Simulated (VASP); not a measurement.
# ZrCrC5 (P4/mmm) in VASP: single point with PBE

Aim: the single point of ZrCrC5 with PBE.

Everything below comes from runs of VASP 6.6.1. Logs are shortened: lines on timing, memory, paths and dates and some standing lists are left out, and cuts for length are marked.

## Step 1: The cell of the first run

The structure is tetragonal, space group P4/mmm (No. 123). The conventional cell has a = 3.707 Å, b = 3.707 Å, c = 5.080 Å, α = 90.00°, β = 90.00°, γ = 90.00°. Within 3.4 Å of Zr (site symmetry 4/mmm) lie 2 Cr at 2.54 Å and 12 C at 2.62 Å. Within 2.6 Å of Cr (site symmetry 4/mmm) lie 8 C at 1.98 Å and 2 Zr at 2.54 Å. C (site symmetry 2mm) has 1 C at 1.39 Å within 1.9 Å. C (site symmetry 4/mmm) has 8 C at 2.62 Å and 4 Zr at 2.62 Å within 3.5 Å.

The cell was generated, and may not be a known phase.

## Step 2: Single point, PBE, collinear spin, ferromagnetic start

INCAR

```
PREC = Accurate
ENCUT = 700
EDIFF = 1E-6
ISMEAR = 0
SIGMA = 0.2
LREAL = False
LASPH = True
NELM = 200
ALGO = Normal
ISIF = 2
LWAVE = False
LCHARG = False
ISPIN = 2
MAGMOM = 0 3 0 0 0 0 0
LORBIT = 11
LMAXMIX = 4
GGA = PE
NBANDS = 36
GGA_COMPAT = False
```

KPOINTS

```
Automatic mesh
0
Gamma
  4 4 3
```

POSCAR

```
ZrCrC5
1.0
    3.7072715349      0.0000000000      0.0000000000
    0.0000000000      3.7072715349      0.0000000000
    0.0000000000      0.0000000000      5.0797946102
Zr Cr C
1 1 5
Direct
    0.0000000000      0.0000000000      0.0000000000
    0.0000000000      0.0000000000      0.5000000000
    0.0000000000      0.5000000000      0.3635460498
    0.0000000000      0.5000000000      0.6364539502
    0.5000000000      0.0000000000      0.3635460498
    0.5000000000      0.0000000000      0.6364539502
    0.5000000000      0.5000000000      0.0000000000
```

Potentials or basis: VASP PAW PBE potentials, release 64 (Zr_sv, Cr_sv, C).

Command:

```sh
$ cat potpaw_PBE.64/Zr_sv/POTCAR potpaw_PBE.64/Cr_sv/POTCAR potpaw_PBE.64/C/POTCAR > POTCAR
$ mpirun -np 1 vasp_std > vasp.out
```

OUTCAR:

```text
PREC = Accurate
   ENCUT = 700
   EDIFF = 1E-6
   ISMEAR = 0
   LREAL = False
   LASPH = True
   NELM = 200
   ISIF = 2
   ISPIN = 2
   LORBIT = 11
   GGA = PE

 ion  position               nearest neighbor table
   1  0.000  0.000  0.000-   2 2.54   2 2.54   4 2.62   5 2.62   6 2.62   3 2.62   3 2.62   4 2.62
                             5 2.62   6 2.62   7 2.62   7 2.62   7 2.62   7 2.62
   2  0.000  0.000  0.500-   3 1.98   4 1.98   5 1.98   6 1.98   3 1.98   4 1.98   5 1.98   6 1.98
                             1 2.54   1 2.54
   3  0.000  0.500  0.364-   4 1.39   2 1.98   2 1.98   1 2.62   1 2.62
   4  0.000  0.500  0.636-   3 1.39   2 1.98   2 1.98   1 2.62   1 2.62
   5  0.500  0.000  0.364-   6 1.39   2 1.98   2 1.98   1 2.62   1 2.62
   6  0.500  0.000  0.636-   5 1.39   2 1.98   2 1.98   1 2.62   1 2.62
   7  0.500  0.500  0.000-   1 2.62   1 2.62   1 2.62   1 2.62

  LATTYP: Found a simple tetragonal cell.
 ALAT       =     3.7072715349
 C/A-ratio  =     1.3702245876

  Lattice vectors:

 A1 = (   3.7072715349,   0.0000000000,   0.0000000000)
 A2 = (   0.0000000000,   3.7072715349,   0.0000000000)
 A3 = (   0.0000000000,   0.0000000000,   5.0797946102)

Analysis of symmetry for initial positions (statically):
=====================================================================
 Subroutine PRICEL returns:
 Original cell was already a primitive cell.

 Routine SETGRP: Setting up the symmetry group for a
 simple tetragonal supercell.

 Subroutine GETGRP returns: Found 16 space group operations
 (whereof 16 operations were pure point group operations)
 out of a pool of 16 trial point group operations.

The static configuration has the point symmetry D_4h.

Analysis of symmetry for dynamics (positions and initial velocities):
=====================================================================
 Subroutine PRICEL returns:
 Original cell was already a primitive cell.

 Routine SETGRP: Setting up the symmetry group for a
 simple tetragonal supercell.

 Subroutine GETGRP returns: Found 16 space group operations
 (whereof 16 operations were pure point group operations)
 out of a pool of 16 trial point group operations.

The dynamic configuration has the point symmetry D_4h.

Analysis of structural, dynamic, and magnetic symmetry:
=====================================================================
 Subroutine PRICEL returns:
 Original cell was already a primitive cell.

 Routine SETGRP: Setting up the symmetry group for a
 simple tetragonal supercell.

 Subroutine GETGRP returns: Found 16 space group operations
 (whereof 16 operations were pure point group operations)
 out of a pool of 16 trial point group operations.
[... 143 lines left out ...]
  ext. energy  EPLUGINS =         0.00000000
  ---------------------------------------------------
  free energy    TOTEN  =       -55.32826309 eV

  energy without entropy =      -55.27441880  energy(sigma->0) =      -55.30134095

 E-fermi :   8.6342     XC(G=0): -12.1112

 val. band max:        8.6143582439   @ k =   0.5000   0.2500   0.3333
 cond. band min:       8.6639062756   @ k =   0.0000   0.0000   0.0000
 fundamental gap:      0.0495480316
 Fermi energy:         8.6341845431

 spin component 1

 k-point     1 :       0.0000    0.0000    0.0000
  band No.  band energies     occupation
      1     -63.4699      1.00000
      2     -40.8152      1.00000
      3     -35.0895      1.00000
      4     -35.0895      1.00000
      5     -34.5460      1.00000
      6     -18.8780      1.00000
[... 445 lines left out ...]
     34      14.2434      0.00000
     35      14.9655      0.00000
 Fermi energy:         8.6341845431

 spin component 2

 k-point     1 :       0.0000    0.0000    0.0000
  band No.  band energies     occupation
      1     -63.4700      1.00000
      2     -40.8152      1.00000
      3     -35.0896      1.00000
      4     -35.0896      1.00000
      5     -34.5461      1.00000
      6     -18.8780      1.00000
[... 445 lines left out ...]
     34      14.2434      0.00000
     35      14.9656      0.00000
 [bands above 35 left out]

------------------------ aborting loop because EDIFF is reached ----------------------------------------

  FORCE on cell =-STRESS in cart. coord.  units (eV):
  Direction    XX          YY          ZZ          XY          YZ          ZX
  --------------------------------------------------------------------------------------
  -------------------------------------------------------------------------------------
  Total       -0.1361568     -0.1361568      0.0152762      0.0000000     -0.0000000      0.0000000
  in kB       -3.1246044     -3.1246044      0.3505674      0.0000000     -0.0000000      0.0000000
  external PRESSURE =      -1.9662138 kB  Pullay stress =       0.0000000 kB

 VOLUME and BASIS-vectors are now :
 -----------------------------------------------------------------------------
  energy-cutoff  :      700.00
  volume of cell :       69.82
      direct lattice vectors                 reciprocal lattice vectors
     3.707271535  0.000000000  0.000000000     0.269740155  0.000000000  0.000000000
     0.000000000  3.707271535  0.000000000     0.000000000  0.269740155  0.000000000
     0.000000000  0.000000000  5.079794610     0.000000000  0.000000000  0.196858353

 POSITION                                       TOTAL-FORCE (eV/Angst)
 -----------------------------------------------------------------------------------
      0.00000      0.00000      0.00000        -0.000000     -0.000000      0.000000
      0.00000      0.00000      2.53990        -0.000000     -0.000000      0.000000
      0.00000      1.85364      1.84674         0.000000      0.000000     -0.071375
      0.00000      1.85364      3.23306        -0.000000      0.000000      0.071375
      1.85364      0.00000      1.84674         0.000000     -0.000000     -0.071375
      1.85364      0.00000      3.23306        -0.000000     -0.000000      0.071375
      1.85364      1.85364      0.00000        -0.000000     -0.000000      0.000000
 -----------------------------------------------------------------------------------
    total drift:                                0.000000      0.000000      0.000000

  FREE ENERGIE OF THE ION-ELECTRON SYSTEM (eV)
  ---------------------------------------------------
  free  energy   TOTEN  =       -55.3282630911 eV

  energy  without entropy=      -55.2744188048  energy(sigma->0) =      -55.30134095

 total charge

# of ion       s       p       d       tot
------------------------------------------
    1        2.132   5.993   1.504   9.629
    2        2.191   6.086   3.724  12.001
    3        0.900   1.529   0.000   2.428
    4        0.900   1.529   0.000   2.428
    5        0.900   1.529   0.000   2.428
    6        0.900   1.529   0.000   2.428
    7        0.981   1.118   0.000   2.098
--------------------------------------------------
tot          8.903  19.311   5.228  33.442

 magnetization (x)

# of ion       s       p       d       tot
------------------------------------------
    1       -0.000  -0.000  -0.000  -0.000
    2       -0.000   0.000  -0.000  -0.000
    3        0.000   0.000   0.000   0.000
    4        0.000   0.000   0.000   0.000
    5        0.000   0.000   0.000   0.000
    6        0.000   0.000   0.000   0.000
    7        0.000   0.000   0.000   0.000
--------------------------------------------------
tot         -0.000   0.000  -0.000  -0.000
```

stdout:

```text
POSCAR found type information on POSCAR ZrCrC
 POSCAR found :  3 types and       7 ions
 scaLAPACK will be used
 LDA part: xc-table for (Slater+PW92), standard interpolation
 POSCAR, INCAR and KPOINTS ok, starting setup
 FFT: planning ... GRIDC
 FFT: planning ... GRID_SOFT
 FFT: planning ... GRID
 WAVECAR not read
 entering main loop
```

It took 2.3 min on 1 thread of AMD EPYC 7R13 (Zen 3), shared host; peak memory 0.25 GiB.

What came out:

```yaml
Free_energy: -55.3283 eV
Pressure: -0.2 GPa
Largest_force: 0.071 eV/Å
Band_gap_on_the_k_mesh: zero (filled and empty bands overlap)
Net_moment: 0.00 μB per cell
Valence_electrons_inside_the_program's_atomic_spheres: Zr 9.63; Cr 12.00; C 2.43, 2.10 (each value once)
```

Forces in eV/Å, atoms in the order of the input:
```
Zr   0.000  0.000  0.000
Cr   0.000  0.000  0.000
C    0.000  0.000 -0.071
C    0.000  0.000  0.071
C    0.000  0.000 -0.071
C    0.000  0.000  0.071
C    0.000  0.000  0.000
```

Levels at points of the mesh, in eV from the Fermi level:
Spin up:
```
           k point  band 20  band 21  band 22  band 23  band 24  band 25  band 26  band 27
(0.00, 0.00, 0.00)    -1.26    -1.14    -1.14     0.03     0.34     0.34     1.28     1.79
(0.50, 0.00, 0.00)    -2.79    -2.08    -1.96    -0.43     1.39     1.50     1.84     1.88
(0.50, 0.50, 0.00)    -2.43    -1.16     0.56     0.98     0.98     1.31     1.31     1.62
```
Spin down:
| k point | band 21 | band 22 | band 23 | band 24 | band 25 | band 26 |
| --- | --- | --- | --- | --- | --- | --- |
| (0.00, 0.00, 0.00) | -1.14 | -1.14 | 0.03 | 0.34 | 0.34 | 1.28 |
| (0.50, 0.00, 0.00) | -2.08 | -1.96 | -0.43 | 1.39 | 1.50 | 1.84 |
| (0.50, 0.50, 0.00) | -1.16 | 0.56 | 0.98 | 0.98 | 1.31 | 1.31 |

Caveat: the k points lie up to 0.42 Å⁻¹ apart, too coarse for converged energies and pressures of a metal; the moments typed at the start vanished in this run.

The gap in the log of VASP goes by the Fermi energy; the results here count the filled bands.